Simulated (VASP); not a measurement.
# TiAlF (P4/mmm) in VASP: a series of runs, part 2 of 2

VASP 6.6.1. Earlier steps stand in the parts before.

**3. Relaxation of cell and atoms, PBE**

This run uses another cell than the first one, of 15.43 Å³/atom.

INCAR reads:

```
SYSTEM = TiAlF
PREC = Accurate
ENCUT = 600
EDIFF = 1E-6
ISMEAR = 0
SIGMA = 0.1
LREAL = .False.
LASPH = .True.
NELM = 60
ALGO = Normal
ISIF = 3
LWAVE = .False.
LCHARG = .False.
GGA = PE
IBRION = 2
NSW = 90
EDIFFG = -0.04
```

KPOINTS reads:

```
Automatic mesh
0
Gamma
  6 6 4
  0 0 0
```

POSCAR reads:

```
TiAlF
1.0
    3.3273457272      0.0000000000      0.0000000000
    0.0000000000      3.3273457272      0.0000000000
    0.0000000000      0.0000000000      4.1810683742
Ti Al F
1 1 1
Direct
    0.5000000000      0.5000000000      0.5000000000
    0.0000000000      0.0000000000      0.0000000000
    0.5000000000      0.5000000000      0.0000000000
```

Potentials or basis: VASP PAW PBE potentials, release 64 (Ti_sv, Al, F).

Command:

```bash
$ cat potpaw_PBE.64/Ti_sv/POTCAR potpaw_PBE.64/Al/POTCAR potpaw_PBE.64/F/POTCAR > POTCAR
$ mpirun -np 1 vasp_std > vasp.out
```

OUTCAR:

```text
SYSTEM = TiAlF
   PREC = Accurate
   ENCUT = 600
   EDIFF = 1E-6
   ISMEAR = 0
   LREAL = .False.
   LASPH = .True.
   NELM = 60
   ISIF = 3
   GGA = PE
   IBRION = 2
   NSW = 90
   EDIFFG = -0.04

 ion  position               nearest neighbor table
   1  0.500  0.500  0.500-   3 2.09   3 2.09
   2  0.000  0.000  0.000-   3 2.35   3 2.35   3 2.35   3 2.35
   3  0.500  0.500  0.000-   1 2.09   1 2.09   2 2.35   2 2.35   2 2.35   2 2.35

  LATTYP: Found a simple tetragonal cell.
 ALAT       =     3.3273457272
 C/A-ratio  =     1.2565776799

  Lattice vectors:

 A1 = (   3.3273457272,   0.0000000000,   0.0000000000)
 A2 = (   0.0000000000,   3.3273457272,   0.0000000000)
 A3 = (   0.0000000000,   0.0000000000,   4.1810683742)

Analysis of symmetry for initial positions (statically):
[... 450 lines left out ...]
 fundamental gap:      0.0563570539
 Fermi energy:         7.5229761694

 k-point     1 :       0.0000    0.0000    0.0000
  band No.  band energies     occupation
      1     -50.0591      2.00000
      2     -26.6147      2.00000
      3     -26.1262      2.00000
      4     -26.1262      2.00000
      5     -19.8897      2.00000
      6      -1.4939      2.00000
      7      -1.1239      2.00000
      8      -1.1239      2.00000
      9       0.7358      2.00000
     10       6.5550      2.00000
     11       7.4386      1.76710
     12       8.1926      0.00000
     13       8.1926      0.00000
     14       8.4115      0.00000
[... 401 lines left out ...]
      2     -26.6986      2.00000
      3     -26.2409      2.00000
      4     -26.1156      2.00000
      5     -19.5207      2.00000
      6      -3.0187      2.00000
      7      -2.1834      2.00000
      8      -1.0897      2.00000
      9       5.4224      2.00000
     10       5.7946      2.00000
     11       6.1996      2.00000
     12       7.3971      1.92506
     13       8.3284      0.00000
     14       8.8329      0.00000
     15       9.5329      0.00000

 [... further k-points ...]
[... 5 lines left out ...]
  --------------------------------------------------------------------------------------
  -------------------------------------------------------------------------------------
  Total        0.0141038      0.0141038     -0.0035427      0.0000000      0.0000000      0.0000000
  in kB        0.5006410      0.5006410     -0.1257565      0.0000000      0.0000000      0.0000000
  external PRESSURE =       0.2918418 kB  Pullay stress =       0.0000000 kB
[... 18 lines left out ...]
  FREE ENERGIE OF THE ION-ELECTRON SYSTEM (eV)
  ---------------------------------------------------
  free  energy   TOTEN  =       -15.4631215457 eV

  energy  without entropy=      -15.4550629753  energy(sigma->0) =      -15.45909226

 reached required accuracy - stopping structural energy minimisation
```

OSZICAR:

```text
N       E                     dE             d eps       ncg     rms          rms(c)
DAV:   1     0.228329846652E+03    0.22833E+03   -0.12381E+04   908   0.168E+03
[... 74 lines left out ...]
DAV:   2    -0.154636593742E+02    0.16850E-02   -0.21826E-02  1121   0.132E+00    0.141E-01
DAV:   3    -0.154631791156E+02    0.48026E-03   -0.53587E-03  1214   0.503E-01    0.742E-02
DAV:   4    -0.154630968646E+02    0.82251E-04   -0.53638E-04  1314   0.217E-01    0.251E-02
DAV:   5    -0.154631067963E+02   -0.99317E-05   -0.81362E-05  1322   0.577E-02    0.202E-02
DAV:   6    -0.154631199788E+02   -0.13182E-04   -0.24542E-05  1215   0.359E-02    0.621E-03
DAV:   7    -0.154631214514E+02   -0.14726E-05   -0.59067E-06  1191   0.186E-02    0.142E-03
DAV:   8    -0.154631215457E+02   -0.94331E-07   -0.31473E-07   471   0.487E-03
   8 F= -.15463122E+02 E0= -.15459092E+02  d E =-.154177E-03
```

It took 4 min on 1 thread of Intel Xeon 8259CL, shared host; peak memory 0.19 GiB.

Results:

| Item | Value |
| --- | --- |
| Free energy | -15.4631 eV |
| Relaxed volume | 15.05 Å³/atom |
| Relaxed cell | a = 3.252 Å, b = 3.252 Å, c = 4.267 Å, α = 90.00°, β = 90.00°, γ = 90.00° |
| Space group after relaxing (to 0.1 Å) | P4/mmm (No. 123) |
| Energy gained by relaxing | 3.4 meV/atom |
| Ionic steps | 8 |
| Pressure after relaxing | 0.0 GPa |
| Band gap on the k mesh | zero (bands 11 and 12 overlap by 0.32 eV) |

Step by step:
| step | energy change (eV) | largest force (eV/Å) | pressure (GPa) | volume (Å³) |
| --- | --- | --- | --- | --- |
| 1 | 0.0000 | 0.0000 | -0.47 | 46.29 |
| 2 | -0.0044 | 0.0000 | -0.33 | 45.98 |
| 3 | -0.0097 | 0.0000 | 0.13 | 45.26 |
| 4 | -0.0099 | 0.0000 | 0.26 | 45.08 |
| 5 | -0.0099 | 0.0000 | 0.25 | 45.06 |
| 6 | -0.0099 | 0.0000 | 0.30 | 45.01 |
| 7 | -0.0099 | 0.0000 | -0.24 | 45.26 |
| 8 | -0.0101 | 0.0000 | 0.03 | 45.14 |

Final structure:
```yaml
crystal:
  lattice:
    - [3.25243, 0.00000, 0.00000]
    - [0.00000, 3.25243, 0.00000]
    - [0.00000, 0.00000, 4.26682]
  atoms:
    - { symbol: Ti, position: [0.50000, 0.50000, 0.50000] }
    - { symbol: Al, position: [0.00000, 0.00000, 0.00000] }
    - { symbol: F, position: [0.50000, 0.50000, 0.00000] }
```

Caveat: the k points lie up to 0.37 Å⁻¹ apart in the final cell.

**4. Single point, PBE, collinear spin**

This run uses another cell than the first one, of 15.43 Å³/atom.

INCAR reads:

```
SYSTEM = TiAlF
PREC = Accurate
ENCUT = 520
EDIFF = 1E-7
ISMEAR = 0
SIGMA = 0.1
LREAL = .False.
LASPH = .True.
NELM = 150
ALGO = Normal
ISIF = 2
LWAVE = .False.
LCHARG = .True.
ISPIN = 2
MAGMOM = 1 0 0
LORBIT = 11
LMAXMIX = 4
GGA = PE
LELF = .True.
LVHAR = .True.
NBANDS = 22
```

KPOINTS reads:

```
Automatic mesh
0
Gamma
  4 4 6
  0 0 0
```

POSCAR is that of step 3.

Potentials or basis: VASP PAW PBE potentials, release 64 (Ti_sv, Al, F).

Command:

```bash
$ cat potpaw_PBE.64/Ti_sv/POTCAR potpaw_PBE.64/Al/POTCAR potpaw_PBE.64/F/POTCAR > POTCAR
$ mpirun -np 1 vasp_std > vasp.out
```

OUTCAR:

```text
SYSTEM = TiAlF
   PREC = Accurate
   ENCUT = 520
   EDIFF = 1E-7
   ISMEAR = 0
   LREAL = .False.
   LASPH = .True.
   NELM = 150
   ISIF = 2
   ISPIN = 2
   LORBIT = 11
   GGA = PE

 ion  position               nearest neighbor table
   1  0.500  0.500  0.500-   3 2.09   3 2.09
   2  0.000  0.000  0.000-   3 2.35   3 2.35   3 2.35   3 2.35
   3  0.500  0.500  0.000-   1 2.09   1 2.09   2 2.35   2 2.35   2 2.35   2 2.35

  LATTYP: Found a simple tetragonal cell.
 ALAT       =     3.3273457272
 C/A-ratio  =     1.2565776799

  Lattice vectors:

 A1 = (   3.3273457272,   0.0000000000,   0.0000000000)
 A2 = (   0.0000000000,   3.3273457272,   0.0000000000)
 A3 = (   0.0000000000,   0.0000000000,   4.1810683742)

Analysis of symmetry for initial positions (statically):
=====================================================================
 Subroutine PRICEL returns:
 Original cell was already a primitive cell.

 Routine SETGRP: Setting up the symmetry group for a
 simple tetragonal supercell.

 Subroutine GETGRP returns: Found 16 space group operations
 (whereof 16 operations were pure point group operations)
 out of a pool of 16 trial point group operations.

The static configuration has the point symmetry D_4h.

Analysis of symmetry for dynamics (positions and initial velocities):
=====================================================================
 Subroutine PRICEL returns:
 Original cell was already a primitive cell.

 Routine SETGRP: Setting up the symmetry group for a
 simple tetragonal supercell.

 Subroutine GETGRP returns: Found 16 space group operations
 (whereof 16 operations were pure point group operations)
 out of a pool of 16 trial point group operations.

The dynamic configuration has the point symmetry D_4h.

Analysis of structural, dynamic, and magnetic symmetry:
[... 156 lines left out ...]
  ---------------------------------------------------
  free energy    TOTEN  =       -15.43325776 eV

  energy without entropy =      -15.42020341  energy(sigma->0) =      -15.42673059

 E-fermi :   7.1252     XC(G=0): -10.4473

 val. band max:        7.1200675411   @ k =   0.2500   0.2500   0.1667
 cond. band min:       7.1300388168   @ k =   0.5000   0.5000   0.5000
 fundamental gap:      0.0099712757
 Fermi energy:         7.1252378644

 spin component 1

 k-point     1 :       0.0000    0.0000    0.0000
  band No.  band energies     occupation
      1     -50.6256      1.00000
      2     -27.1740      1.00000
      3     -26.7047      1.00000
      4     -26.7047      1.00000
      5     -20.0291      1.00000
      6      -1.6160      1.00000
[... 589 lines left out ...]
     21      16.5759      0.00000
     22      22.0188      0.00000
 Fermi energy:         7.1252378644

 spin component 2

 k-point     1 :       0.0000    0.0000    0.0000
  band No.  band energies     occupation
      1     -50.2832      1.00000
      2     -26.8621      1.00000
      3     -26.3476      1.00000
      4     -26.3476      1.00000
      5     -20.0178      1.00000
      6      -1.6002      1.00000
[... 589 lines left out ...]
     21      16.6748      0.00000
     22      21.9628      0.00000

------------------------ aborting loop because EDIFF is reached ----------------------------------------

  FORCE on cell =-STRESS in cart. coord.  units (eV):
  Direction    XX          YY          ZZ          XY          YZ          ZX
  --------------------------------------------------------------------------------------
  -------------------------------------------------------------------------------------
  Total       -0.0901869     -0.0901869      0.3486422      0.0000000      0.0000000      0.0000000
  in kB       -3.1215558     -3.1215558     12.0672234      0.0000000      0.0000000      0.0000000
  external PRESSURE =       1.9413706 kB  Pullay stress =       0.0000000 kB

 VOLUME and BASIS-vectors are now :
 -----------------------------------------------------------------------------
  energy-cutoff  :      520.00
  volume of cell :       46.29
      direct lattice vectors                 reciprocal lattice vectors
     3.327345727  0.000000000  0.000000000     0.300539854  0.000000000  0.000000000
     0.000000000  3.327345727  0.000000000     0.000000000  0.300539854  0.000000000
     0.000000000  0.000000000  4.181068374     0.000000000  0.000000000  0.239173319

 POSITION                                       TOTAL-FORCE (eV/Angst)
 -----------------------------------------------------------------------------------
      1.66367      1.66367      2.09053         0.000000      0.000000      0.000000
      0.00000      0.00000      0.00000         0.000000      0.000000      0.000000
      1.66367      1.66367      0.00000         0.000000      0.000000      0.000000
 -----------------------------------------------------------------------------------
    total drift:                                0.000000      0.000000      0.000000

  FREE ENERGIE OF THE ION-ELECTRON SYSTEM (eV)
  ---------------------------------------------------
  free  energy   TOTEN  =       -15.4332577625 eV

  energy  without entropy=      -15.4202034091  energy(sigma->0) =      -15.42673059

 total charge

# of ion       s       p       d       tot
------------------------------------------
    1        2.152   6.064   1.871  10.088
    2        0.508   0.234   0.000   0.742
    3        1.762   4.353   0.000   6.114
--------------------------------------------------
tot          4.422  10.651   1.871  16.943

 magnetization (x)

# of ion       s       p       d       tot
------------------------------------------
    1        0.002   0.006   0.349   0.357
    2       -0.009  -0.006   0.000  -0.014
    3       -0.001   0.005   0.000   0.005
--------------------------------------------------
tot         -0.007   0.006   0.349   0.348
```

stdout:

```text
POSCAR found type information on POSCAR TiAlF
 POSCAR found :  3 types and       3 ions
 scaLAPACK will be used
 LDA part: xc-table for (Slater+PW92), standard interpolation
 POSCAR, INCAR and KPOINTS ok, starting setup
 FFT: planning ... GRIDC
 FFT: planning ... GRID_SOFT
 FFT: planning ... GRID
 WAVECAR not read
 entering main loop
```

Run time: 2 min. Hardware: 1 thread of Intel Xeon 8259CL, shared host; peak memory 0.2 GiB.

Results:

```yaml
Free_energy: -15.4333 eV
Pressure: 0.2 GPa
Net_moment: 0.44 μB per cell
Site_moments: Ti +0.36; Al -0.01; F +0.01 μB
Valence_electrons_inside_the_program's_atomic_spheres: Ti 10.09; Al 0.74; F 6.11
```

Levels at points of the mesh, in eV from the Fermi level:
Spin up:
| k point | band 7 | band 8 | band 9 | band 10 | band 11 | band 12 | band 13 | band 14 | band 15 | band 16 |
| --- | --- | --- | --- | --- | --- | --- | --- | --- | --- | --- |
| (0.00, 0.00, 0.00) | -8.38 | -8.38 | -6.69 | -1.07 | 0.16 | 0.46 | 0.46 | 1.25 | 1.50 | 3.71 |
| (0.50, 0.00, 0.00) | -8.56 | -8.25 | -2.63 | -2.54 | -1.61 | 0.52 | 0.64 | 1.12 | 1.88 | 5.00 |
| (0.50, 0.50, 0.00) | -9.40 | -8.43 | -3.79 | -0.73 | -0.73 | 1.26 | 1.26 | 1.57 | 1.80 | 1.85 |
| (0.00, 0.00, 0.50) | -8.53 | -8.53 | -4.92 | -4.16 | -0.80 | 1.01 | 1.01 | 1.54 | 3.18 | 4.98 |
| (0.50, 0.00, 0.50) | -9.62 | -8.39 | -1.99 | -1.66 | -1.39 | -0.05 | 0.71 | 1.16 | 1.83 | 2.27 |
| (0.50, 0.50, 0.50) | -9.56 | -9.47 | -2.09 | -1.73 | 0.00 | 0.00 | 1.81 | 1.86 | 1.86 | 2.74 |
Spin down:
| k point | band 8 | band 9 | band 10 | band 11 | band 12 | band 13 | band 14 | band 15 |
| --- | --- | --- | --- | --- | --- | --- | --- | --- |
| (0.00, 0.00, 0.00) | -8.37 | -6.64 | -0.66 | 0.30 | 0.86 | 0.86 | 1.28 | 1.69 |
| (0.50, 0.00, 0.00) | -8.23 | -2.61 | -2.35 | -1.35 | 0.68 | 1.05 | 1.30 | 2.24 |
| (0.50, 0.50, 0.00) | -8.42 | -3.78 | -0.37 | -0.37 | 1.36 | 1.36 | 1.75 | 1.95 |
| (0.00, 0.00, 0.50) | -8.50 | -4.92 | -4.05 | -0.36 | 1.40 | 1.40 | 1.72 | 3.32 |
| (0.50, 0.00, 0.50) | -8.37 | -1.93 | -1.59 | -1.08 | -0.02 | 0.88 | 1.56 | 2.14 |
| (0.50, 0.50, 0.50) | -9.44 | -2.02 | -1.77 | 0.30 | 0.30 | 2.05 | 2.05 | 2.30 |

Caveat: the k points lie up to 0.47 Å⁻¹ apart; a moment this small can come from the mesh or the smearing.

**5. The runs side by side**

```csv
task,spin,cell,k mesh,cutoff (eV),gap on the mesh (eV),pressure (GPa)
single point,off,"a = 3.270, b = 3.270, c = 4.245 Å, 3 atoms",6 × 6 × 4,520,none,-0.1
relaxation of cell and atoms,off,"relaxed from a = 3.327, b = 3.327, c = 4.181 Å, 3 atoms",6 × 6 × 4,600,none,0.0
single point,collinear,"a = 3.327, b = 3.327, c = 4.181 Å, 3 atoms",4 × 4 × 6,520,none,0.2
```

Alike in all rows: level PBE; potentials or basis VASP PAW PBE potentials, release 64 (Ti_sv, Al, F); smearing gaussian 0.1 eV.

Caveats: all runs use coarse meshes; a moment this small can come from the mesh or the smearing (at least some runs).

Absolute energies hang on the potentials; compare differences alone.

The gap in the log of VASP goes by the Fermi energy; the results here count the filled bands.